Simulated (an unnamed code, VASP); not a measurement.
**NaMn4Br8 in VASP and in the unnamed code**

```
Mn Br Na
1.0
    -3.82000   -6.61643    0.00000
     5.73000   -3.30822    0.00000
     0.00000    0.00000    6.19000
Mn Br Na
4 8 1
Direct
  0.74944 0.48534 0.01086
  0.47367 0.01346 0.99588
  0.24941 0.48944 0.04162
  0.02514 0.01347 0.99580
  0.50487 0.32840 0.25721
  0.47630 0.65410 0.77577
  0.24940 0.83750 0.25832
  0.24944 0.17744 0.75038
  0.99402 0.32835 0.25722
  0.02250 0.65404 0.77570
  0.74943 0.84565 0.17541
  0.74938 0.18933 0.75182
  0.74938 0.81561 0.58640
```

Alike in both runs: functional PBEsol; k mesh 2 × 2 × 2; occupations fermi-dirac, width 0.02 eV; collinear spin.

The unnamed code relaxed the structure, and its values are those at the end. VASP's run is a single point on that final structure, the one shown.

```csv
,VASP,unnamed code
version,VASP 6.6.1,unnamed code
potentials or method,"VASP PAW PBE potentials, release 64 (Mn_pv, Br, Na_pv)","scalar-relativistic, plane waves, PAW"
plane-wave cutoff (eV),520,420
valence electrons in the cell,115,125
```

The unnamed code gave:

* rms of the force components (eV/Å): 0.005
* net moment per atom (μB): 1.46
* size of the moment on the site where the two differ most (μB): 4.14

Question: Estimate VASP's values.

Answer: rms of the force components (eV/Å): 0.007; net moment per atom (μB): 1.46; size of the moment on the site where the two differ most (μB): 4.22.

VASP's potentials were made for PBE, not for PBEsol. Site moments also hang on the region over which each program counts them. VASP's potentials hold 115 valence electrons a cell and the unnamed code's 125, so a difference there can come from the potentials and not from the codes.

The k mesh is coarse, so the values compare programs but aren't converged.

Run times:

|  | VASP | unnamed code |
| --- | --- | --- |
| wall time | not given | 63 s |
| run on | 1 core | 2 threads |
| processor | virtual AMD Turin | AMD EPYC 7R13 (Zen 3) |
| launch command | `mpirun -np 1 vasp_std > vasp.out` | `dft run input.yaml --threads 2 --pin off --max-ram 5120MiB --backend cpu --events-out ev --progress --plain --runs-dir out` |

Each time is that of a single run on a shared host, so it is rough. The unnamed code's time covers its whole relaxation, of 6 steps. The unnamed code was a development build. These times show the scale of the cost.
